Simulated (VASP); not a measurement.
# Ba (Im-3m) in VASP: notebook, part 2 of 2

VASP 6.6.1.

## 4. Single point, r2SCAN

This run uses another cell than the first one, of 65.30 Å³/atom.

File POSCAR:

```
Ba
1.0
   -2.5367520435      2.5367520435      2.5367520435
    2.5367520435     -2.5367520435      2.5367520435
    2.5367520435      2.5367520435     -2.5367520435
Ba
1
Direct
    0.0000000000      0.0000000000      0.0000000000
```

File INCAR.step1:

```
SYSTEM = Ba
PREC = Accurate ; ENCUT = 520
ISMEAR = 0 ; SIGMA = 0.05
LREAL = .False. ; LASPH = .True.
NELM = 100 ; NBANDS = 11
GGA = PE ; ALGO = Normal
EDIFF = 1E-4 ; LWAVE = .True.
LCHARG = .False.
```

File INCAR.step2:

```
SYSTEM = Ba
PREC = Accurate ; ENCUT = 520
EDIFF = 1E-6 ; ISMEAR = 0
SIGMA = 0.05 ; LREAL = .False.
LASPH = .True. ; NELM = 100
ALGO = Normal ; ISIF = 2
LWAVE = .False. ; LCHARG = .True.
METAGGA = R2SCAN ; LMIXTAU = .True.
LELF = .True. ; LVHAR = .True.
NBANDS = 11 ; ISTART = 1
```

File KPOINTS:

```
regular mesh
0
Gamma
  12 12 12
  0 0 0
```

Potentials or basis: VASP PAW PBE potentials, release 64 (Ba_sv).

Run with:

```
cat potpaw_PBE.64/Ba_sv/POTCAR > POTCAR
cp INCAR.step1 INCAR
mpirun -np 1 vasp_std > vasp.out
cp INCAR.step2 INCAR
mpirun -np 1 vasp_std > vasp.out
```

OUTCAR:

```text
SYSTEM = Ba
   PREC = Accurate
   ENCUT = 520
   EDIFF = 1E-6
   ISMEAR = 0
   LREAL = .False.
   LASPH = .True.
   NELM = 100
   ISIF = 2
   METAGGA = R2SCAN
   ISTART = 1

 ion  position               nearest neighbor table
   1  0.000  0.000  0.000-

  LATTYP: Found a body centered cubic cell.
 ALAT       =     5.0735040870

  Lattice vectors:

 A1 = (  -2.5367520435,   2.5367520435,   2.5367520435)
 A2 = (   2.5367520435,  -2.5367520435,   2.5367520435)
 A3 = (   2.5367520435,   2.5367520435,  -2.5367520435)

Analysis of symmetry for initial positions (statically):
=====================================================================
 Subroutine PRICEL returns:
 Original cell was already a primitive cell.

 Routine SETGRP: Setting up the symmetry group for a
 body centered cubic supercell.

 Subroutine GETGRP returns: Found 48 space group operations
 (whereof 48 operations were pure point group operations)
 out of a pool of 48 trial point group operations.

The static configuration has the point symmetry O_h .

Analysis of symmetry for dynamics (positions and initial velocities):
=====================================================================
 Subroutine PRICEL returns:
 Original cell was already a primitive cell.

 Routine SETGRP: Setting up the symmetry group for a
 body centered cubic supercell.

 Subroutine GETGRP returns: Found 48 space group operations
 (whereof 48 operations were pure point group operations)
 out of a pool of 48 trial point group operations.

The dynamic configuration has the point symmetry O_h .

 Subroutine INISYM returns: Found 48 space group operations
 (whereof 48 operations are pure point group operations),
 and found     1 'primitive' translations

----------------------------------------------------------------------------------------

                                     Primitive cell

[... 113 lines left out ...]
   METAGGA = R2SCAN    functional components
   LHFCALC =     F    Hartree Fock is set to
   AEXX    =    0.0000 exact exchange contribution
   IVDW    =     0    specifies the selected vdW correction
   LEPSILON=     F    determine dielectric tensor
   LRPA    =     F    only Hartree local field effects (RPA)
 non-spin polarized calculation
 Gauss-broadening in eV      SIGMA  =   0.05
  energy-cutoff  :      520.00
  volume of cell :       65.30
 maximum number of plane-waves:      1776
 NGX is ok and might be reduce to    36

 number of electron      10.0000000 magnetization

 Free energy of the ion-electron system (eV)
  ---------------------------------------------------
  ext. energy  EPLUGINS =         0.00000000
  ---------------------------------------------------
  free energy    TOTEN  =       -26.43425647 eV

  energy without entropy =      -26.43284484  energy(sigma->0) =      -26.43355065

 E-fermi :   1.5895     XC(G=0):  -7.7096

 val. band max:        1.5862940013   @ k =   0.2500   0.1667   0.1667
 cond. band min:       1.6185501103   @ k =  -0.4167  -0.4167   0.1667
 fundamental gap:      0.0322561091
 Fermi energy:         1.5894942614

 k-point     1 :       0.0000    0.0000    0.0000
  band No.  band energies     occupation
      1     -28.3700      2.00000
      2     -12.9196      2.00000
      3     -12.9196      2.00000
      4     -12.9196      2.00000
      5      -1.2602      2.00000
      6       3.7040      0.00000
      7       3.7040      0.00000
      8       3.7040      0.00000
      9       5.0150      0.00000
     10       5.0150      0.00000
     11       8.7920      0.00000
[... 309 lines left out ...]
 k-point    24 :       0.4167    0.0833    0.0833
  band No.  band energies     occupation
      1     -28.3292      2.00000
      2     -13.3152      2.00000
      3     -13.0721      2.00000
      4     -12.9515      2.00000
      5       1.0275      2.00000
      6       2.3724      0.00000
      7       2.5725      0.00000
      8       5.1741      0.00000
      9       5.6239      0.00000
     10       7.2444      0.00000
     11       7.6301      0.00000

 [... further k-points ...]

------------------------ aborting loop because EDIFF is reached ----------------------------------------

  FORCE on cell =-STRESS in cart. coord.  units (eV):
  Direction    XX          YY          ZZ          XY          YZ          ZX
  --------------------------------------------------------------------------------------
  -------------------------------------------------------------------------------------
  Total        0.0138279      0.0138279      0.0138279     -0.0000000      0.0000000      0.0000000
  in kB        0.3392925      0.3392925      0.3392925     -0.0000000      0.0000000      0.0000000
  external PRESSURE =       0.3392925 kB  Pullay stress =       0.0000000 kB

 VOLUME and BASIS-vectors are now :
 -----------------------------------------------------------------------------
  energy-cutoff  :      520.00
  volume of cell :       65.30
      direct lattice vectors                 reciprocal lattice vectors
    -2.536752043  2.536752043  2.536752043     0.000000000  0.197102433  0.197102433
     2.536752043 -2.536752043  2.536752043     0.197102433  0.000000000  0.197102433
     2.536752043  2.536752043 -2.536752043     0.197102433  0.197102433  0.000000000

 POSITION                                       TOTAL-FORCE (eV/Angst)
 -----------------------------------------------------------------------------------
      0.00000      0.00000      0.00000        -0.000000      0.000000     -0.000000
 -----------------------------------------------------------------------------------
    total drift:                               -0.000000      0.000000      0.000000

  FREE ENERGIE OF THE ION-ELECTRON SYSTEM (eV)
  ---------------------------------------------------
  free  energy   TOTEN  =       -26.4342564655 eV

  energy  without entropy=      -26.4328448433  energy(sigma->0) =      -26.43355065
```

OUTCAR.step1:

```text
SYSTEM = Ba
   PREC = Accurate
   ENCUT = 520
   ISMEAR = 0
   LREAL = .False.
   LASPH = .True.
   NELM = 100
[... 553 lines left out ...]
 -----------------------------------------------------------------------------------
      0.00000      0.00000      0.00000         0.000000     -0.000000     -0.000000
 -----------------------------------------------------------------------------------
    total drift:                               -0.000000      0.000000      0.000000

  FREE ENERGIE OF THE ION-ELECTRON SYSTEM (eV)
  ---------------------------------------------------
  free  energy   TOTEN  =        -1.9075662148 eV

  energy  without entropy=       -1.9060622264  energy(sigma->0) =       -1.90681422
```

OSZICAR.step1:

```text
N       E                     dE             d eps       ncg     rms          rms(c)
DAV:   1     0.547828174704E+02    0.54783E+02   -0.42049E+03  1584   0.745E+02
DAV:   2     0.927642492844E+00   -0.53855E+02   -0.52492E+02  1908   0.134E+02
DAV:   3    -0.182456065966E+01   -0.27522E+01   -0.27393E+01  2010   0.317E+01
DAV:   4    -0.190345708935E+01   -0.78896E-01   -0.78699E-01  2059   0.509E+00
DAV:   5    -0.190621519823E+01   -0.27581E-02   -0.27576E-02  2169   0.750E-01    0.156E+00
DAV:   6    -0.190649371898E+01   -0.27852E-03   -0.31980E-03  1929   0.529E-01    0.929E-01
DAV:   7    -0.190737733923E+01   -0.88362E-03   -0.64771E-03  1796   0.856E-01    0.434E-02
DAV:   8    -0.190755835988E+01   -0.18102E-03   -0.32509E-04  2298   0.110E-01    0.293E-02
DAV:   9    -0.190756621482E+01   -0.78549E-05   -0.65340E-06  1029   0.242E-02
   1 F= -.19075662E+01 E0= -.19068142E+01  d E =-.150399E-02
```

It took 2.3 min on 1 thread of Intel Xeon 8481C, shared host; peak memory 0.24 GiB.

Results:

- Free energy: -26.4343 eV
- Pressure: 0.0 GPa
- Band gap on the k mesh: zero (bands 5 and 6 overlap by 1.11 eV)

Caveat: the PAW data sets were made with another functional, which shifts forces and pressure a little; spin-orbit coupling is left out, which moves the levels of the heavy elements.

## 5. Overview

```csv
cell,gap on the mesh (eV),pressure (GPa)
"a = 4.347 Å, angles 109.5°, 1 atom",none,0.3
"a = 4.350 Å, angles 109.5°, 1 atom",none,0.3
"a = 4.394 Å, angles 109.5°, 1 atom",none,0.0
```

Alike in all rows: task single point; level r2SCAN; potentials or basis VASP PAW PBE potentials, release 64 (Ba_sv); no spin polarisation; k mesh 12 × 12 × 12; cutoff (eV) 520; smearing gaussian 0.05 eV.

Caveats: the PAW data sets were made with another functional, which shifts forces and pressure a little; spin-orbit coupling is left out, which moves the levels of the heavy elements.

Total energies depend on the potentials used, so only differences within one code and one set of settings carry meaning.

The gap in the log of VASP goes by the Fermi energy; the results here count the filled bands.